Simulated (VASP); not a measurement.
# MgO2 (I4/mcm) in VASP: a series of runs

The runs below take MgO2 through single point, relaxation of cell and atoms, with LDA.

Program: VASP 6.6.1. These are calculated values, not measurements. Logs are shortened: lines on timing, memory, paths and dates and some standing lists are left out, and cuts for length are marked.

## Step 1: The cell of the first run

The structure is tetragonal, space group I4/mcm (No. 140). Conventional cell: a = 4.228 Å, b = 4.228 Å, c = 5.141 Å, α = 90.00°, β = 90.00°, γ = 90.00°. Within 2.8 Å of Mg (site symmetry 422) lie 8 O at 2.12 Å and 2 Mg at 2.57 Å. O (site symmetry m2m) has 1 O at 1.44 Å within 1.9 Å.

## Step 2: Single point, LDA

INCAR reads:

```
SYSTEM = MgO2
PREC = Accurate
ENCUT = 520
EDIFF = 1E-6
ISMEAR = 0
SIGMA = 0.01
LREAL = .False.
LASPH = .True.
NELM = 100
ALGO = Normal
ISIF = 2
LWAVE = .False.
LCHARG = .True.
LELF = .True.
LVHAR = .True.
NBANDS = 23
```

KPOINTS reads:

```
Automatic mesh
0
Gamma
  8 8 8
  0 0 0
```

POSCAR reads:

```
MgO2
1.0
   -2.1139952023      2.1139952023      2.5706603178
    2.1139952023     -2.1139952023      2.5706603178
    2.1139952023      2.1139952023     -2.5706603178
Mg O
2 4
Direct
    0.2500000000      0.2500000000      0.0000000000
    0.7500000000      0.7500000000      0.0000000000
    0.6206811953      0.1206811953      0.7413623906
    0.3793188047      0.8793188047      0.2586376094
    0.1206811953      0.3793188047      0.5000000000
    0.8793188047      0.6206811953      0.5000000000
```

Potentials or basis: VASP PAW LDA potentials, release 64 (Mg, O).

Started as:

```sh
$ cat potpaw_LDA.64/Mg/POTCAR potpaw_LDA.64/O/POTCAR > POTCAR
$ mpirun -np 1 vasp_std > vasp.out
```

OUTCAR:

```text
SYSTEM = MgO2
   PREC = Accurate
   ENCUT = 520
   EDIFF = 1E-6
   ISMEAR = 0
   LREAL = .False.
   LASPH = .True.
   NELM = 100
   ISIF = 2

 ion  position               nearest neighbor table
   1  0.250  0.250  0.000-   6 2.12   4 2.12   3 2.12   4 2.12   5 2.12   5 2.12   6 2.12   3 2.12
                             2 2.57   2 2.57   2 2.99   2 2.99   2 2.99   2 2.99
   2  0.750  0.750  0.000-   4 2.12   5 2.12   3 2.12   4 2.12   6 2.12   6 2.12   3 2.12   5 2.12
                             1 2.57   1 2.57   1 2.99   1 2.99   1 2.99   1 2.99
   3  0.621  0.121  0.741-   4 1.44   2 2.12   1 2.12   2 2.12   1 2.12
   4  0.379  0.879  0.259-   3 1.44   2 2.12   1 2.12   1 2.12   2 2.12
   5  0.121  0.379  0.500-   6 1.44   1 2.12   2 2.12   1 2.12   2 2.12
   6  0.879  0.621  0.500-   5 1.44   2 2.12   1 2.12   2 2.12   1 2.12

  LATTYP: Found a body centered tetragonal cell.
 ALAT       =     4.2279904046
 C/A-ratio  =     1.2160199394

  Lattice vectors:

 A1 = (  -2.1139952023,   2.1139952023,   2.5706603178)
 A2 = (   2.1139952023,  -2.1139952023,   2.5706603178)
 A3 = (   2.1139952023,   2.1139952023,  -2.5706603178)

Analysis of symmetry for initial positions (statically):
=====================================================================
 Subroutine PRICEL returns:
 Original cell was already a primitive cell.

 Routine SETGRP: Setting up the symmetry group for a
 body centered tetragonal supercell.

 Subroutine GETGRP returns: Found 16 space group operations
 (whereof  8 operations were pure point group operations)
 out of a pool of 16 trial point group operations.

The static configuration has the point symmetry C_4h.
 The point group associated with its full space group is D_4h.

Analysis of symmetry for dynamics (positions and initial velocities):
=====================================================================
 Subroutine PRICEL returns:
 Original cell was already a primitive cell.

 Routine SETGRP: Setting up the symmetry group for a
 body centered tetragonal supercell.

 Subroutine GETGRP returns: Found 16 space group operations
 (whereof  8 operations were pure point group operations)
 out of a pool of 16 trial point group operations.

The dynamic configuration has the point symmetry C_4h.
 The point group associated with its full space group is D_4h.

 Subroutine INISYM returns: Found 16 space group operations
 (whereof  8 operations are pure point group operations),
 and found     1 'primitive' translations

----------------------------------------------------------------------------------------

                                     Primitive cell

  volume of cell :      45.9529

  direct lattice vectors                    reciprocal lattice vectors
    -2.113995202  2.113995202  2.570660318     0.000000000  0.236518985  0.194502555
     2.113995202 -2.113995202  2.570660318     0.236518985  0.000000000  0.194502555
     2.113995202  2.113995202 -2.570660318     0.236518985  0.236518985  0.000000000

  length of vectors
     3.942872798  3.942872798  3.942872798     0.306222916  0.306222916  0.334488357

  position of ions in fractional coordinates (direct lattice)
     0.250000000  0.250000000  0.000000000
     0.750000000  0.750000000  0.000000000
     0.620681195  0.120681195  0.741362391
     0.379318805  0.879318805  0.258637609
     0.120681195  0.379318805  0.500000000
     0.879318805  0.620681195  0.500000000

  ion indices of the primitive-cell ions
   primitive index   ion index
                 1           1
                 2           2
                 3           3
                 4           4
                 5           5
                 6           6

----------------------------------------------------------------------------------------

 KPOINTS: Automatic mesh

Automatic generation of k-mesh.
 Grid dimensions read from file:
 generate k-points for:    8    8    8

 Generating k-lattice:

  Cartesian coordinates                     Fractional coordinates (reciprocal lattice)
     0.000000000  0.029564873  0.024312819     0.125000000 -0.000000000  0.000000000
     0.029564873  0.000000000  0.024312819    -0.000000000  0.125000000  0.000000000
     0.029564873  0.029564873  0.000000000     0.000000000  0.000000000  0.125000000

  Length of vectors
     0.038277865  0.038277865  0.041811045

  Shift w.r.t. Gamma in fractional coordinates (k-lattice)
     0.000000000  0.000000000  0.000000000

 Subroutine IBZKPT returns following result:
 ===========================================

 Found     59 irreducible k-points:

 Following reciprocal coordinates:
            Coordinates               Weight
  0.000000  0.000000  0.000000      1.000000
  0.125000  0.000000 -0.000000      8.000000
  0.250000  0.000000 -0.000000      8.000000
  0.375000  0.000000 -0.000000      8.000000
  0.500000  0.000000 -0.000000      4.000000
  0.125000  0.125000 -0.000000      8.000000
[... 16 lines left out ...]
  0.250000  0.125000  0.125000     16.000000
  0.375000  0.125000  0.125000      8.000000
 [... further k-points ...]
   k-points           NKPTS =     59   k-points in BZ     NKDIM =     59   number of bands    NBANDS=     23
   number of dos      NEDOS =    301   number of ions     NIONS =      6
   total plane-waves  NPLWV =  27000
   dimension x,y,z NGX =    30 NGY =   30 NGZ =   30
   dimension x,y,z NGXF=    60 NGYF=   60 NGZF=   60
   ions per type =               2   4
   NGX,Y,Z   is equivalent  to a cutoff of  12.65, 12.65, 12.65 a.u.
   NGXF,Y,Z  is equivalent  to a cutoff of  25.30, 25.30, 25.30 a.u.
 SYSTEM =  MgO2
   PREC   = accura    normal or accurate (medium, high low for compatibility)
   ISTART =      0    job   : 0-new  1-cont  2-samecut
   ICHARG =      2    charge: 1-file 2-atom 10-const
   ISPIN  =      1    spin polarized calculation?
   LNONCOLLINEAR =      F non collinear calculations
   LSORBIT =      F    spin-orbit coupling
   LASPH  =      T    aspherical Exc in radial PAW
   ENCUT  =  520.0 eV  38.22 Ry    6.18 a.u.   7.33  7.33  7.33*2*pi/ulx,y,z
   NELM   =    100;   NELMIN=  2; NELMDL= -5     # of ELM steps
   EDIFF  = 0.1E-05   stopping-criterion for ELM
   LREAL  =      F    real-space projection
   EDIFFG = 0.1E-04   stopping-criterion for IOM
   NSW    =      0    number of steps for IOM
   IBRION =     -1    ionic relax: 0-MD 1-quasi-New 2-CG
   NFREE  =      0    steps in history (QN), initial steepest desc. (CG)
   ISIF   =      2    stress and relaxation
   ISYM   =      2    0-nonsym 1-usesym 2-fastsym
   POTIM  = 0.5000    time-step for ionic-motion
   TEBEG  =    0.0;   TEEND  =   0.0 temperature during run
   PSTRESS=    0.0 pullay stress
   NELECT =      28.0000    total number of electrons
   NUPDOWN=      -1.0000    fix difference up-down
   EMIN   =  10.00;   EMAX   =-10.00  energy-range for DOS
   EFERMI =   0.00;   METHOD = LEGACY
   ISMEAR =     0;   SIGMA  =   0.01  broadening in eV -4-tet -1-fermi 0-gaus
   EFERMI_NEDOS =   21; number of points for ismear=-14 and -15
   IALGO  =     38    algorithm
   IMIX   =      4    mixing-type and parameters
     AMIX     =   0.40;   BMIX     =  1.00
     AMIX_MAG =   1.60;   BMIX_MAG =  1.00
  volume/ion in A,a.u.               =       7.66        51.68
  Fermi-wavevector in a.u.,A,eV,Ry     =   1.387895  2.622741 26.208257  1.926253
  Thomas-Fermi vector in A             =   2.512073
   LORBIT       =      0    0 simple, 1 ext, 2 COOP (PROOUT), +10 PAW based schemes
   GGA     = CA    functional components
   LHFCALC =     F    Hartree Fock is set to
   AEXX    =    0.0000 exact exchange contribution
   IVDW    =     0    specifies the selected vdW correction
   LEPSILON=     F    determine dielectric tensor
   LRPA    =     F    only Hartree local field effects (RPA)
 non-spin polarized calculation
 Gauss-broadening in eV      SIGMA  =   0.01
  energy-cutoff  :      520.00
  volume of cell :       45.95
 maximum number of plane-waves:      1252
 NGX is ok and might be reduce to    30

 number of electron      28.0000000 magnetization

 Free energy of the ion-electron system (eV)
  ---------------------------------------------------
  ext. energy  EPLUGINS =         0.00000000
  ---------------------------------------------------
  free energy    TOTEN  =       -36.43349076 eV

  energy without entropy =      -36.43349076  energy(sigma->0) =      -36.43349076

 E-fermi :   6.2146     XC(G=0): -12.5539

 val. band max:        6.1581135841   @ k =   0.5000   0.5000   0.5000
 cond. band min:       9.2955064905   @ k =  -0.2500   0.2500   0.2500
 fundamental gap:      3.1373929064
 Fermi energy:         6.2145614493

 k-point     1 :       0.0000    0.0000    0.0000
  band No.  band energies     occupation
      1     -17.6554      2.00000
      2     -15.3669      2.00000
      3      -9.5472      2.00000
      4      -9.5472      2.00000
      5      -2.1332      2.00000
      6      -1.6350      2.00000
[... 15 lines left out ...]
     22      19.3297      0.00000
     23      19.7751      0.00000

 k-point     2 :       0.1250    0.0000   -0.0000
  band No.  band energies     occupation
      1     -17.5675      2.00000
      2     -15.4548      2.00000
      3      -9.5710      2.00000
      4      -9.5665      2.00000
      5      -2.3740      2.00000
      6      -1.9266      2.00000
[... 15 lines left out ...]
     22      19.1919      0.00000
     23      19.6858      0.00000

 k-point     3 :       0.2500    0.0000   -0.0000
  band No.  band energies     occupation
      1     -17.3177      2.00000
      2     -15.7032      2.00000
      3      -9.6283      2.00000
      4      -9.6171      2.00000
      5      -2.7649      2.00000
      6      -2.4065      2.00000
[... 15 lines left out ...]
     22      18.8866      0.00000
     23      19.8445      0.00000

 k-point     4 :       0.3750    0.0000   -0.0000
  band No.  band energies     occupation
      1     -16.9452      2.00000
      2     -16.0725      2.00000
      3      -9.6842      2.00000
      4      -9.6747      2.00000
      5      -3.0061      2.00000
      6      -2.7984      2.00000
[... 15 lines left out ...]
     22      18.4254      0.00000
     23      20.3540      0.00000

 k-point     5 :       0.5000    0.0000   -0.0000
  band No.  band energies     occupation
      1     -16.5080      2.00000
      2     -16.5080      2.00000
      3      -9.7037      2.00000
      4      -9.7037      2.00000
      5      -3.0151      2.00000
      6      -3.0151      2.00000
[... 15 lines left out ...]
     22      17.8234      0.00000
     23      21.1275      0.00000

 k-point     6 :       0.1250    0.1250   -0.0000
  band No.  band energies     occupation
      1     -17.4249      2.00000
      2     -15.5838      2.00000
      3      -9.6593      2.00000
      4      -9.5988      2.00000
      5      -2.6539      2.00000
      6      -1.7132      2.00000
[... 15 lines left out ...]
     22      19.0157      0.00000
     23      19.7910      0.00000

 k-point     7 :       0.2500    0.1250   -0.0000
  band No.  band energies     occupation
      1     -17.1404      2.00000
      2     -15.8516      2.00000
      3      -9.7734      2.00000
      4      -9.6556      2.00000
      5      -2.9286      2.00000
      6      -1.9713      2.00000
[... 353 lines left out ...]
     22      17.9139      0.00000
     23      21.7533      0.00000

 k-point    21 :       0.5000    0.5000   -0.0000
  band No.  band energies     occupation
      1     -16.7475      2.00000
      2     -16.0531      2.00000
      3     -10.5479      2.00000
      4      -9.7608      2.00000
      5      -1.6794      2.00000
      6      -1.4800      2.00000
[... 15 lines left out ...]
     22      18.1463      0.00000
     23      21.7876      0.00000

 k-point    22 :       0.1250    0.1250    0.1250
  band No.  band energies     occupation
      1     -17.1388      2.00000
      2     -15.8444      2.00000
      3      -9.7644      2.00000
      4      -9.7542      2.00000
      5      -2.9622      2.00000
      6      -1.6152      2.00000
[... 15 lines left out ...]
     22      18.7196      0.00000
     23      20.6114      0.00000

 k-point    23 :       0.2500    0.1250    0.1250
  band No.  band energies     occupation
      1     -16.8221      2.00000
      2     -16.1223      2.00000
      3      -9.8967      2.00000
      4      -9.8857      2.00000
      5      -2.7493      2.00000
      6      -1.8771      2.00000
[... 15 lines left out ...]
     22      18.0320      0.00000
     23      21.2802      0.00000

 k-point    24 :       0.3750    0.1250    0.1250
  band No.  band energies     occupation
      1     -16.4638      2.00000
      2     -16.4638      2.00000
      3      -9.9456      2.00000
      4      -9.9456      2.00000
      5      -2.3623      2.00000
      6      -2.3623      2.00000
[... 15 lines left out ...]
     22      17.4272      0.00000
     23      21.9108      0.00000

 [... further k-points ...]

------------------------ aborting loop because EDIFF is reached ----------------------------------------

  FORCE on cell =-STRESS in cart. coord.  units (eV):
  Direction    XX          YY          ZZ          XY          YZ          ZX
  --------------------------------------------------------------------------------------
  -------------------------------------------------------------------------------------
  Total        4.1809033      4.1809033      3.5474021      0.0000000      0.0000000      0.0000000
  in kB      145.7699581    145.7699581    123.6825190      0.0000000      0.0000000      0.0000000
  external PRESSURE =     138.4074784 kB  Pullay stress =       0.0000000 kB

 VOLUME and BASIS-vectors are now :
 -----------------------------------------------------------------------------
  energy-cutoff  :      520.00
  volume of cell :       45.95
      direct lattice vectors                 reciprocal lattice vectors
    -2.113995202  2.113995202  2.570660318     0.000000000  0.236518985  0.194502555
     2.113995202 -2.113995202  2.570660318     0.236518985  0.000000000  0.194502555
     2.113995202  2.113995202 -2.570660318     0.236518985  0.236518985  0.000000000

 POSITION                                       TOTAL-FORCE (eV/Angst)
 -----------------------------------------------------------------------------------
      0.00000      0.00000      1.28533         0.000000      0.000000      0.000000
      0.00000      0.00000      3.85599         0.000000      0.000000      0.000000
      0.51024      2.62423      0.00000         0.249626      0.249626      0.000000
      1.60376     -0.51024      2.57066        -0.249626     -0.249626     -0.000000
      1.60376      0.51024      0.00000        -0.249626      0.249626      0.000000
      0.51024      1.60376      2.57066         0.249626     -0.249626     -0.000000
 -----------------------------------------------------------------------------------
    total drift:                               -0.000000     -0.000000      0.000000

  FREE ENERGIE OF THE ION-ELECTRON SYSTEM (eV)
  ---------------------------------------------------
  free  energy   TOTEN  =       -36.4334907611 eV

  energy  without entropy=      -36.4334907611  energy(sigma->0) =      -36.43349076
```

It took 48 s on 1 thread of Intel Xeon (Emerald Rapids), shared host; peak memory 0.18 GiB.

What came out:

```yaml
Free_energy: -36.4335 eV
Pressure: 13.8 GPa
Largest_force: 0.353 eV/Å
Band_gap_on_the_k_mesh: 3.14 eV (least direct gap 4.06 eV)
```

Forces on the atoms (eV/Å):
```
Mg   0.000  0.000  0.000
Mg   0.000  0.000  0.000
O    0.250  0.250  0.000
O   -0.250 -0.250  0.000
O   -0.250  0.250  0.000
O    0.250 -0.250  0.000
```

Stress tensor (GPa, compression positive):
```
14.58  0.00  0.00
 0.00 14.58  0.00
 0.00  0.00 12.37
```

Caveat: the cell stands under pressure. A k mesh can miss the band edges.

[end of part 1 of 2]
